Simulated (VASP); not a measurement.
**AlNi (rocksalt type): single point with PBEsol**

Crystal: AlNi (rocksalt type).

```
Ni Al
1.0
     0.00000    2.35173    2.35173
     2.35173    0.00000    2.35173
     2.35173    2.35173    0.00000
Ni Al
1 1
Direct
  0.00000 0.00000 0.00000
  0.50000 0.50000 0.50000
```

```json
{
  "Program": "VASP 6.6.1",
  "Task": "single point",
  "Functional": "PBEsol",
  "Potentials or basis": "VASP PAW PBE potentials, release 64 (Ni, Al)",
  "Cutoff": "600 eV",
  "k mesh": "14 × 14 × 14",
  "Occupations": "fermi-dirac, width 0.08 eV",
  "Spin": "no spin polarisation",
  "Dipole correction": "no",
  "Further INCAR settings": "ALGO = Normal; EDIFF = 1e-06; NBANDS = 14"
}
```

| Item | Value |
| --- | --- |
| Pressure | 8.4 GPa |
| Band gap on the k mesh | zero (an odd number of electrons rules out a gap without spin polarisation) |

Levels at points of the mesh, in eV from the Fermi level:
```csv
k point,band 4,band 5,band 6,band 7,band 8,band 9
"(0.00, 0.00, 0.00)",-2.36,-2.29,-2.29,7.28,7.28,7.28
"(0.50, 0.00, 0.00)",-2.81,-1.59,-1.59,-0.86,6.87,6.87
"(0.50, 0.50, 0.00)",-1.94,-1.41,-1.41,-0.26,1.78,1.78
```

Run time: 48 s on 1 thread of Intel Xeon 8481C, with other jobs on the host, peak memory 0.19 GiB.

Caveat: the cell stands under pressure; the PAW data sets were made with another functional, which shifts forces and pressure a little. Spin polarisation is off, so any magnetic state and its effect on volume and gap are missing.
